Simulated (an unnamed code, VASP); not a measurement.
## Two plane-wave programs on GaAs

The input INCAR:

```
PREC = Accurate
ENCUT = 500
EDIFF = 1E-6
ISMEAR = 0
SIGMA = 0.01
LREAL = False
LASPH = True
NELM = 120
ALGO = Normal
ISIF = 2
LWAVE = False
LCHARG = False
GGA = PS
NBANDS = 16
GGA_COMPAT = False
```

File KPOINTS:

```
Automatic mesh
0
Gamma
  10 10 10
```

The input POSCAR:

```
GaAs
1.0
   -0.0215894369      2.8364216697      2.8580111066
    2.8364216697     -0.0215894369      2.8580111066
    2.8148322328      2.8148322328      0.0000000000
Ga As
1 1
Direct
   -0.0010111454     -0.0010111454      0.0010111454
    0.2510111454      0.2510111454      0.2489888546
```

Input for the unnamed code:

```yaml
crystal:
  lattice:
    - [-0.0215894363, 2.8364216692, 2.8580111055]
    - [2.8364216692, -0.0215894363, 2.8580111055]
    - [2.8148322329, 2.8148322329, 0.0]
  atoms:
    - { symbol: Ga, position: [-0.0010111454, -0.0010111454, 0.0010111454] }
    - { symbol: As, position: [0.2510111454, 0.2510111454, 0.2489888546] }
basis:
  ecutwfc: 600.0
kpoints:
  mp_grid: { grid: [10, 10, 10] }
  band_path:
    path:
      - [0.0, 0.0, 0.0]
      - [0.0, 0.0, 0.0]
      - [0.0, 0.0, 0.0]
      - [0.0, 0.0, 0.0]
      - [0.0, 0.0, 0.0]
      - [0.0, 0.0, 0.0]
      - [0.0, 0.0, 0.0]
      - [0.0, 0.0, 0.0]
      - [0.0, 0.0, 0.0]
      - [0.0, 0.0, 0.0]
      - [0.0, 0.0, 0.0]
      - [0.0, 0.0, 0.0]
      - [0.0, 0.0, 0.0]
      - [0.0, 0.0, 0.0]
      - [0.0, 0.0, 0.0]
      - [0.0, 0.0, 0.0]
      - [0.0, 0.0, 0.0]
      - [0.0, 0.0, 0.0]
      - [0.0, 0.0, 0.0]
      - [0.0, 0.0, 0.0]
      - [0.0, 0.0, 0.0]
      - [0.0, 0.0, 0.0]
      - [0.0, 0.0, 0.0]
      - [0.0, 0.0, 0.0]
      - [0.0, 0.0, 0.0]
      - [0.0, 0.0, 0.0]
      - [0.3, 0.3, 0.0]
      - [0.3166666667, 0.3166666667, 0.0]
      - [0.3333333333, 0.3333333333, 0.0]
      - [0.35, 0.35, 0.0]
      - [0.3666666667, 0.3666666667, 0.0]
      - [0.3833333333, 0.3833333333, 0.0]
      - [0.4, 0.4, 0.0]
      - [0.4166666667, 0.4166666667, 0.0]
      - [0.4333333333, 0.4333333333, 0.0]
      - [0.45, 0.45, 0.0]
      - [0.4666666667, 0.4666666667, 0.0]
      - [0.4833333333, 0.4833333333, 0.0]
      - [0.5, 0.5, 0.0]
      - [0.0, 0.3, 0.3]
      - [0.0, 0.3166666667, 0.3166666667]
      - [0.0, 0.3333333333, 0.3333333333]
      - [0.0, 0.35, 0.35]
      - [0.0, 0.3666666667, 0.3666666667]
      - [0.0, 0.3833333333, 0.3833333333]
      - [0.0, 0.4, 0.4]
      - [0.0, 0.4166666667, 0.4166666667]
      - [0.0, 0.4333333333, 0.4333333333]
      - [0.0, 0.45, 0.45]
      - [0.0, 0.4666666667, 0.4666666667]
      - [0.0, 0.4833333333, 0.4833333333]
      - [0.0, 0.5, 0.5]
      - [0.5, 0.5, 0.5]
      - [0.5, 0.5, 0.5]
      - [0.5, 0.5, 0.5]
      - [0.5, 0.5, 0.5]
      - [0.5, 0.5, 0.5]
      - [0.5, 0.5, 0.5]
      - [0.5, 0.5, 0.5]
      - [0.5, 0.5, 0.5]
      - [0.5, 0.5, 0.5]
      - [0.5, 0.5, 0.5]
      - [0.5, 0.5, 0.5]
      - [0.5, 0.5, 0.5]
      - [0.5, 0.5, 0.5]
      - [0.0, 0.0, 0.5]
      - [0.0, 0.0, 0.5]
      - [0.0, 0.0, 0.5]
      - [0.0, 0.0, 0.5]
      - [0.0, 0.0, 0.5]
      - [0.0, 0.0, 0.5]
      - [0.0, 0.0, 0.5]
      - [0.0, 0.0, 0.5]
      - [0.0, 0.0, 0.5]
      - [0.0, 0.0, 0.5]
      - [0.0, 0.0, 0.5]
      - [0.0, 0.0, 0.5]
      - [0.0, 0.0, 0.5]
    npoints: 1
hamiltonian:
  xc: pbesol
  pseudopotentials: { kind: paw, paw: { folder: soft_1 } }
scf:
  occupations: { method: gaussian, width: 0.01 }
  n_extra_bands: 5
output:
  eigenvalues: true
```

Alike in both runs: task single point; functional PBEsol; k mesh 10 × 10 × 10; occupations gaussian, width 0.01 eV; no spin polarisation.

```csv
,VASP,unnamed code
version,VASP 6.6.1,unnamed code
potentials or method,"VASP PAW PBE potentials, release 64 (Ga_d, As)","scalar-relativistic, plane waves, PAW"
plane-wave cutoff (eV),500,600
valence electrons in the cell,18,28
```

|  | VASP | unnamed code | unnamed code less VASP |
| --- | --- | --- | --- |
| gap on the k mesh at the Fermi level (eV) | 0.25 | 0.24 | -0.009 |
| least direct gap on the mesh (eV) | 0.25 | 0.24 | -0.009 |

VASP's potentials were made for PBE, not for PBEsol, and the unnamed code warns of the same on its side. The functional is the same, so the differences come from potentials, cutoffs and numerics. VASP's potentials hold 18 valence electrons a cell and the unnamed code's 28, so a difference there can come from the potentials and not from the codes.

Cost of the runs:

- unnamed code: 16 s of wall time on 4 threads of an Arm Neoverse N1, started by `dft run input.yaml --threads 4 --pin off --max-ram 10240MiB --backend cpu --events-out ev --progress --plain --runs-dir out`.

Each time is that of a single run on a shared host, so it is rough. A time includes anything else that the run computed. The unnamed code was a development build. These times show the scale of the cost.
